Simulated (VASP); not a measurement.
# TaSiF (P-6m2) in VASP: notebook

Runs on TaSiF. Level: PBE. Tasks: single point.

All numbers are computed with VASP 6.6.1; they aren't measurements. Logs are shortened: lines on timing, memory, paths and dates and some standing lists are left out, and cuts for length are marked.

## 1. The cell of the first run

Symmetry: P-6m2, No. 187, hexagonal system. Conventional cell: a = 4.246 Å, b = 4.246 Å, c = 2.721 Å, α = 90.00°, β = 90.00°, γ = 120.00°. Within 3.6 Å of Ta (site symmetry -6m2) lie 2 Ta at 2.72 Å and 6 Si at 2.80 Å and 6 F at 2.80 Å. Within 3.2 Å of Si (site symmetry -6m2) lie 3 F at 2.45 Å and 2 Si at 2.72 Å and 6 Ta at 2.80 Å. Within 3.2 Å of F (site symmetry -6m2) lie 3 Si at 2.45 Å and 2 F at 2.72 Å and 6 Ta at 2.80 Å.

The cell was generated, and may not be a known phase.

## 2. Single point, PBE

File INCAR:

```
SYSTEM = TaSiF
ALGO = Normal
EDIFF = 1E-6
ENCUT = 600
GGA = PE
GGA_COMPAT = .FALSE.
ISIF = 2
ISMEAR = 0
LASPH = .TRUE.
LCHARG = .FALSE.
LREAL = .FALSE.
LWAVE = .FALSE.
NBANDS = 18
NELM = 120
PREC = Accurate
SIGMA = 0.1
```

File KPOINTS:

```
k-points
0
G
  6 6 4
  0 0 0
```

File POSCAR:

```
TaSiF
1.0
    4.2462668374      0.0000000000      0.0000000000
   -2.1231334187      3.6773749524      0.0000000000
    0.0000000000      0.0000000000      2.7211380199
Ta Si F
1 1 1
Direct
    0.6666666667      0.3333333333      0.0000000000
    0.3333333333      0.6666666667      0.5000000000
    0.0000000000      0.0000000000      0.5000000000
```

Potentials or basis: VASP PAW PBE potentials, release 64 (Ta_pv, Si, F).

Run with:

```sh
$ cat potpaw_PBE.64/Ta_pv/POTCAR potpaw_PBE.64/Si/POTCAR potpaw_PBE.64/F/POTCAR > POTCAR
$ mpirun -np 1 vasp_std > vasp.out
```

OUTCAR:

```text
SYSTEM = TaSiF
   EDIFF = 1E-6
   ENCUT = 600
   GGA = PE
   ISIF = 2
   ISMEAR = 0
   LASPH = .TRUE.
   LREAL = .FALSE.
   NELM = 120
   PREC = Accurate

 ion  position               nearest neighbor table
   1  0.667  0.333  0.000-   2 2.80   2 2.80   2 2.80   2 2.80   2 2.80   2 2.80
   2  0.333  0.667  0.500-   3 2.45   3 2.45   3 2.45   1 2.80   1 2.80   1 2.80   1 2.80   1 2.80
                             1 2.80
   3  0.000  0.000  0.500-   2 2.45   2 2.45   2 2.45

  LATTYP: Found a hexagonal cell.
 ALAT       =     4.2462668374
 C/A-ratio  =     0.6408306694

  Lattice vectors:

 A1 = (   4.2462668374,   0.0000000000,   0.0000000000)
 A2 = (  -2.1231334187,   3.6773749524,   0.0000000000)
 A3 = (   0.0000000000,   0.0000000000,   2.7211380199)

Analysis of symmetry for initial positions (statically):
=====================================================================
 Subroutine PRICEL returns:
 Original cell was already a primitive cell.

 Routine SETGRP: Setting up the symmetry group for a
 hexagonal supercell.

 Subroutine GETGRP returns: Found 12 space group operations
 (whereof 12 operations were pure point group operations)
 out of a pool of 24 trial point group operations.

The static configuration has the point symmetry D_3h.

Analysis of symmetry for dynamics (positions and initial velocities):
=====================================================================
 Subroutine PRICEL returns:
 Original cell was already a primitive cell.

 Routine SETGRP: Setting up the symmetry group for a
 hexagonal supercell.

 Subroutine GETGRP returns: Found 12 space group operations
 (whereof 12 operations were pure point group operations)
 out of a pool of 24 trial point group operations.

The dynamic configuration has the point symmetry D_3h.

 Subroutine INISYM returns: Found 12 space group operations
 (whereof 12 operations are pure point group operations),
 and found     1 'primitive' translations

----------------------------------------------------------------------------------------

                                     Primitive cell

  volume of cell :      42.4909

  direct lattice vectors                    reciprocal lattice vectors
     4.246266837  0.000000000  0.000000000     0.235500980  0.135966554  0.000000000
    -2.123133419  3.677374952  0.000000000     0.000000000  0.271933108  0.000000000
     0.000000000  0.000000000  2.721138020     0.000000000  0.000000000  0.367493303

  length of vectors
     4.246266837  4.246266837  2.721138020     0.271933108  0.271933108  0.367493303

  position of ions in fractional coordinates (direct lattice)
     0.666666667  0.333333333  0.000000000
     0.333333333  0.666666667  0.500000000
     0.000000000  0.000000000  0.500000000

  ion indices of the primitive-cell ions
   primitive index   ion index
                 1           1
                 2           2
                 3           3

----------------------------------------------------------------------------------------

 KPOINTS: k-points

Automatic generation of k-mesh.
 Grid dimensions read from file:
 generate k-points for:    6    6    4

 Generating k-lattice:

  Cartesian coordinates                     Fractional coordinates (reciprocal lattice)
     0.039250163  0.022661092  0.000000000     0.166666667  0.000000000  0.000000000
     0.000000000  0.045322185  0.000000000     0.000000000  0.166666667  0.000000000
     0.000000000  0.000000000  0.091873326     0.000000000  0.000000000  0.250000000

  Length of vectors
     0.045322185  0.045322185  0.091873326

  Shift w.r.t. Gamma in fractional coordinates (k-lattice)
     0.000000000  0.000000000  0.000000000

 Subroutine IBZKPT returns following result:
 ===========================================

 Found     21 irreducible k-points:

 Following reciprocal coordinates:
            Coordinates               Weight
  0.000000  0.000000  0.000000      1.000000
  0.166667 -0.000000  0.000000      6.000000
  0.333333 -0.000000  0.000000      6.000000
  0.500000 -0.000000  0.000000      3.000000
  0.166667  0.166667  0.000000      6.000000
  0.333333  0.166667  0.000000     12.000000
[... 13 lines left out ...]
  0.333333  0.166667  0.500000     12.000000
  0.333333  0.333333  0.500000      2.000000
   k-points           NKPTS =     21   k-points in BZ     NKDIM =     21   number of bands    NBANDS=     18
   number of dos      NEDOS =    301   number of ions     NIONS =      3
   total plane-waves  NPLWV =  31104
   dimension x,y,z NGX =    36 NGY =   36 NGZ =   24
   dimension x,y,z NGXF=    72 NGYF=   72 NGZF=   48
   ions per type =               1   1   1
   NGX,Y,Z   is equivalent  to a cutoff of  14.09, 14.09, 14.66 a.u.
   NGXF,Y,Z  is equivalent  to a cutoff of  28.19, 28.19, 29.33 a.u.
 SYSTEM =  TaSiF
   PREC   = accura    normal or accurate (medium, high low for compatibility)
   ISTART =      0    job   : 0-new  1-cont  2-samecut
   ICHARG =      2    charge: 1-file 2-atom 10-const
   ISPIN  =      1    spin polarized calculation?
   LNONCOLLINEAR =      F non collinear calculations
   LSORBIT =      F    spin-orbit coupling
   LASPH  =      T    aspherical Exc in radial PAW
   ENCUT  =  600.0 eV  44.10 Ry    6.64 a.u.   8.48  8.48  5.43*2*pi/ulx,y,z
   NELM   =    120;   NELMIN=  2; NELMDL= -5     # of ELM steps
   EDIFF  = 0.1E-05   stopping-criterion for ELM
   LREAL  =      F    real-space projection
   EDIFFG = 0.1E-04   stopping-criterion for IOM
   NSW    =      0    number of steps for IOM
   IBRION =     -1    ionic relax: 0-MD 1-quasi-New 2-CG
   NFREE  =      0    steps in history (QN), initial steepest desc. (CG)
   ISIF   =      2    stress and relaxation
   ISYM   =      2    0-nonsym 1-usesym 2-fastsym
   POTIM  = 0.5000    time-step for ionic-motion
   TEBEG  =    0.0;   TEEND  =   0.0 temperature during run
   PSTRESS=    0.0 pullay stress
   NELECT =      22.0000    total number of electrons
   NUPDOWN=      -1.0000    fix difference up-down
   EMIN   =  10.00;   EMAX   =-10.00  energy-range for DOS
   EFERMI =   0.00;   METHOD = LEGACY
   ISMEAR =     0;   SIGMA  =   0.10  broadening in eV -4-tet -1-fermi 0-gaus
   EFERMI_NEDOS =   21; number of points for ismear=-14 and -15
   IALGO  =     38    algorithm
   IMIX   =      4    mixing-type and parameters
     AMIX     =   0.40;   BMIX     =  1.00
     AMIX_MAG =   1.60;   BMIX_MAG =  1.00
  volume/ion in A,a.u.               =      14.16        95.58
  Fermi-wavevector in a.u.,A,eV,Ry     =   1.314570  2.484178 23.512159  1.728095
  Thomas-Fermi vector in A             =   2.444814
   LORBIT       =      0    0 simple, 1 ext, 2 COOP (PROOUT), +10 PAW based schemes
   GGA     = PE    functional components
   LHFCALC =     F    Hartree Fock is set to
   AEXX    =    0.0000 exact exchange contribution
   IVDW    =     0    specifies the selected vdW correction
   LEPSILON=     F    determine dielectric tensor
   LRPA    =     F    only Hartree local field effects (RPA)
 non-spin polarized calculation
 Gauss-broadening in eV      SIGMA  =   0.10
  energy-cutoff  :      600.00
  volume of cell :       42.49
 maximum number of plane-waves:      1438
 NGX is ok and might be reduce to    36

 number of electron      21.9999997 magnetization

 Free energy of the ion-electron system (eV)
  ---------------------------------------------------
  ext. energy  EPLUGINS =         0.00000000
  ---------------------------------------------------
  free energy    TOTEN  =       -20.09934395 eV

  energy without entropy =      -20.09091218  energy(sigma->0) =      -20.09512807

 E-fermi :   6.7278     XC(G=0): -11.5376

 val. band max:        6.6150785108   @ k =   0.3333   0.3333   0.5000
 cond. band min:       6.7606646282   @ k =   0.1667  -0.0000   0.5000
 fundamental gap:      0.1455861173
 Fermi energy:         6.7277759084

 k-point     1 :       0.0000    0.0000    0.0000
  band No.  band energies     occupation
      1     -28.6539      2.00000
      2     -28.6539      2.00000
      3     -27.7511      2.00000
      4     -17.5459      2.00000
      5      -3.2268      2.00000
      6      -0.2406      2.00000
[... 10 lines left out ...]
     17      14.3000      0.00000
     18      15.8691      0.00000

 k-point     2 :       0.1667   -0.0000    0.0000
  band No.  band energies     occupation
      1     -28.6603      2.00000
      2     -28.6553      2.00000
      3     -27.7508      2.00000
      4     -17.5283      2.00000
      5      -3.3733      2.00000
      6      -0.2008      2.00000
[... 10 lines left out ...]
     17      14.6008      0.00000
     18      15.7416      0.00000

 k-point     3 :       0.3333   -0.0000    0.0000
  band No.  band energies     occupation
      1     -28.6731      2.00000
      2     -28.6580      2.00000
      3     -27.7503      2.00000
      4     -17.4937      2.00000
      5      -3.4967      2.00000
      6      -0.1225      2.00000
[... 10 lines left out ...]
     17      15.2770      0.00000
     18      15.8209      0.00000

 k-point     4 :       0.5000   -0.0000    0.0000
  band No.  band energies     occupation
      1     -28.6794      2.00000
      2     -28.6593      2.00000
      3     -27.7500      2.00000
      4     -17.4766      2.00000
      5      -3.4944      2.00000
      6      -0.0837      2.00000
[... 312 lines left out ...]
      4     -17.1857      2.00000
      5      -0.5932      2.00000
      6      -0.4350      2.00000
[... 10 lines left out ...]
     17      13.4092      0.00000
     18      15.1026      0.00000

 k-point    20 :       0.3333    0.1667    0.5000
  band No.  band energies     occupation
      1     -28.9419      2.00000
      2     -28.5269      2.00000
      3     -28.5191      2.00000
      4     -17.1871      2.00000
      5      -1.1368      2.00000
      6      -0.0616      2.00000
[... 10 lines left out ...]
     17      13.2075      0.00000
     18      15.3171      0.00000

 k-point    21 :       0.3333    0.3333    0.5000
  band No.  band energies     occupation
      1     -28.9412      2.00000
      2     -28.5249      2.00000
      3     -28.5236      2.00000
      4     -17.1875      2.00000
      5      -1.3791      2.00000
      6       0.0300      2.00000
[... 10 lines left out ...]
     17      13.7767      0.00000
     18      15.2849      0.00000

------------------------ aborting loop because EDIFF is reached ----------------------------------------

  FORCE on cell =-STRESS in cart. coord.  units (eV):
  Direction    XX          YY          ZZ          XY          YZ          ZX
  --------------------------------------------------------------------------------------
  -------------------------------------------------------------------------------------
  Total       -0.0324156     -0.0324156     -0.0392902      0.0000000     -0.0000000     -0.0000000
  in kB       -1.2222760     -1.2222760     -1.4814898      0.0000000     -0.0000000     -0.0000000
  external PRESSURE =      -1.3086806 kB  Pullay stress =       0.0000000 kB

 VOLUME and BASIS-vectors are now :
 -----------------------------------------------------------------------------
  energy-cutoff  :      600.00
  volume of cell :       42.49
      direct lattice vectors                 reciprocal lattice vectors
     4.246266837  0.000000000  0.000000000     0.235500980  0.135966554  0.000000000
    -2.123133419  3.677374952  0.000000000     0.000000000  0.271933108  0.000000000
     0.000000000  0.000000000  2.721138020     0.000000000  0.000000000  0.367493303

 POSITION                                       TOTAL-FORCE (eV/Angst)
 -----------------------------------------------------------------------------------
      2.12313      1.22579      0.00000         0.000000     -0.000000      0.000000
     -0.00000      2.45158      1.36057        -0.000000      0.000000      0.000000
      0.00000      0.00000      1.36057        -0.000000     -0.000000      0.000000
 -----------------------------------------------------------------------------------
    total drift:                               -0.000000      0.000000      0.000000

  FREE ENERGIE OF THE ION-ELECTRON SYSTEM (eV)
  ---------------------------------------------------
  free  energy   TOTEN  =       -20.0993439524 eV

  energy  without entropy=      -20.0909121832  energy(sigma->0) =      -20.09512807
```

It took 14 s on 1 thread of Intel Xeon (Emerald Rapids), shared host; peak memory 0.19 GiB.

Results:

```
Free energy            : -20.0993 eV
Pressure               : -0.1 GPa
Band gap on the k mesh : zero (bands 11 and 12 overlap by 0.79 eV)
```

Caveat: the k points lie up to 0.58 Å⁻¹ apart, too coarse for converged energies and pressures of a metal; spin-orbit coupling is left out, which moves the levels of the heavy elements.

## 3. Single point, PBE

This run uses another cell than the first one, of 14.10 Å³/atom.

File INCAR:

```
PREC = Accurate ; ENCUT = 600
EDIFF = 1E-6 ; ISMEAR = 0
SIGMA = 0.1 ; LREAL = F
LASPH = T ; NELM = 120
ALGO = Normal ; ISIF = 2
LWAVE = F ; LCHARG = F
GGA = PE ; NBANDS = 18
GGA_COMPAT = F
```

File KPOINTS:

```
regular mesh
0
Gamma
  6 6 6
```

File POSCAR:

```
TaSiF
1.0
    4.3186192196      0.0000000000      0.0000000000
   -2.1593096098      3.7400339535      0.0000000000
    0.0000000000      0.0000000000      2.6194131483
Ta Si F
1 1 1
Direct
    0.6666666667      0.3333333333      0.0000000000
    0.3333333333      0.6666666667      0.5000000000
    0.0000000000      0.0000000000      0.5000000000
```

Potentials or basis: VASP PAW PBE potentials, release 64 (Ta_pv, Si, F).

Run with:

```sh
$ cat potpaw_PBE.64/Ta_pv/POTCAR potpaw_PBE.64/Si/POTCAR potpaw_PBE.64/F/POTCAR > POTCAR
$ mpirun -np 1 vasp_std > vasp.out
```

OUTCAR:

```text
PREC = Accurate
   ENCUT = 600
   EDIFF = 1E-6
   ISMEAR = 0
   LREAL = F
   LASPH = T
   NELM = 120
   ISIF = 2
   GGA = PE

 ion  position               nearest neighbor table
   1  0.667  0.333  0.000-   2 2.82   2 2.82   2 2.82   2 2.82   2 2.82   2 2.82
   2  0.333  0.667  0.500-   3 2.49   3 2.49   3 2.49   1 2.82   1 2.82   1 2.82   1 2.82   1 2.82
                             1 2.82
   3  0.000  0.000  0.500-   2 2.49   2 2.49   2 2.49

  LATTYP: Found a hexagonal cell.
 ALAT       =     4.3186192196
 C/A-ratio  =     0.6065395014

  Lattice vectors:

 A1 = (   4.3186192196,   0.0000000000,   0.0000000000)
 A2 = (  -2.1593096098,   3.7400339535,   0.0000000000)
 A3 = (   0.0000000000,   0.0000000000,   2.6194131483)

Analysis of symmetry for initial positions (statically):
=====================================================================
 Subroutine PRICEL returns:
 Original cell was already a primitive cell.

 Routine SETGRP: Setting up the symmetry group for a
 hexagonal supercell.

 Subroutine GETGRP returns: Found 12 space group operations
 (whereof 12 operations were pure point group operations)
 out of a pool of 24 trial point group operations.

[... 164 lines left out ...]

 E-fermi :   6.7812     XC(G=0): -11.5475

 val. band max:        6.7627283113   @ k =   0.0000   0.0000   0.3333
 cond. band min:       6.7871069826   @ k =   0.5000   0.0000   0.5000
 fundamental gap:      0.0243786713
 Fermi energy:         6.7812401977

 k-point     1 :       0.0000    0.0000    0.0000
  band No.  band energies     occupation
      1     -28.6419      2.00000
      2     -28.6419      2.00000
      3     -27.4269      2.00000
      4     -17.3780      2.00000
      5      -3.4579      2.00000
      6      -0.1713      2.00000
[... 481 lines left out ...]
      5      -0.3715      2.00000
      6      -0.1547      2.00000
[... 10 lines left out ...]
     17      12.6490      0.00000
     18      15.6740      0.00000

 [... further k-points ...]

------------------------ aborting loop because EDIFF is reached ----------------------------------------

  FORCE on cell =-STRESS in cart. coord.  units (eV):
  Direction    XX          YY          ZZ          XY          YZ          ZX
  --------------------------------------------------------------------------------------
  -------------------------------------------------------------------------------------
  Total        0.0096655      0.0096655     -0.0730337      0.0000000      0.0000000      0.0000000
  in kB        0.3660259      0.3660259     -2.7657281      0.0000000      0.0000000      0.0000000
  external PRESSURE =      -0.6778921 kB  Pullay stress =       0.0000000 kB

 VOLUME and BASIS-vectors are now :
 -----------------------------------------------------------------------------
  energy-cutoff  :      600.00
  volume of cell :       42.31
      direct lattice vectors                 reciprocal lattice vectors
     4.318619220  0.000000000  0.000000000     0.231555492  0.133688626  0.000000000
    -2.159309610  3.740033953  0.000000000     0.000000000  0.267377252  0.000000000
     0.000000000  0.000000000  2.619413148     0.000000000  0.000000000  0.381764901

 POSITION                                       TOTAL-FORCE (eV/Angst)
 -----------------------------------------------------------------------------------
      2.15931      1.24668      0.00000        -0.000000     -0.000000      0.000000
     -0.00000      2.49336      1.30971        -0.000000      0.000000      0.000000
      0.00000      0.00000      1.30971         0.000000     -0.000000      0.000000
 -----------------------------------------------------------------------------------
    total drift:                               -0.000000      0.000000      0.000000

  FREE ENERGIE OF THE ION-ELECTRON SYSTEM (eV)
  ---------------------------------------------------
  free  energy   TOTEN  =       -20.4298332629 eV

  energy  without entropy=      -20.4256634041  energy(sigma->0) =      -20.42774833
```

stdout:

```text
POSCAR found type information on POSCAR TaSiF
 POSCAR found :  3 types and       3 ions
 scaLAPACK will be used
 LDA part: xc-table for (Slater+PW92), standard interpolation
 POSCAR, INCAR and KPOINTS ok, starting setup
 FFT: planning ... GRIDC
 FFT: planning ... GRID_SOFT
 FFT: planning ... GRID
 WAVECAR not read
 entering main loop
```

Run time: 21 s. Hardware: 1 thread of Intel Xeon 8481C, shared host; peak memory 0.2 GiB.

Results:

```
Free energy            : -20.4298 eV
Pressure               : -0.1 GPa
Band gap on the k mesh : zero (bands 11 and 12 overlap by 0.70 eV)
```

Levels at points of the mesh, in eV from the Fermi level:
| k point | band 9 | band 10 | band 11 | band 12 | band 13 | band 14 |
| --- | --- | --- | --- | --- | --- | --- |
| (0.00, 0.00, 0.00) | -3.68 | -2.33 | -2.33 | 3.68 | 3.68 | 3.70 |
| (0.50, 0.00, 0.00) | -3.74 | -2.13 | -1.95 | 0.34 | 2.80 | 3.37 |
| (0.00, 0.00, 0.50) | -3.85 | -2.90 | -2.90 | -0.38 | -0.38 | 5.14 |
| (0.50, 0.00, 0.50) | -4.04 | -1.88 | 0.01 | 0.62 | 0.97 | 2.60 |

Caveat: the k points lie up to 0.40 Å⁻¹ apart, too coarse for converged energies and pressures of a metal; spin-orbit coupling is left out, which moves the levels of the heavy elements.

The gap in the log of VASP goes by the Fermi energy; the results here count the filled bands.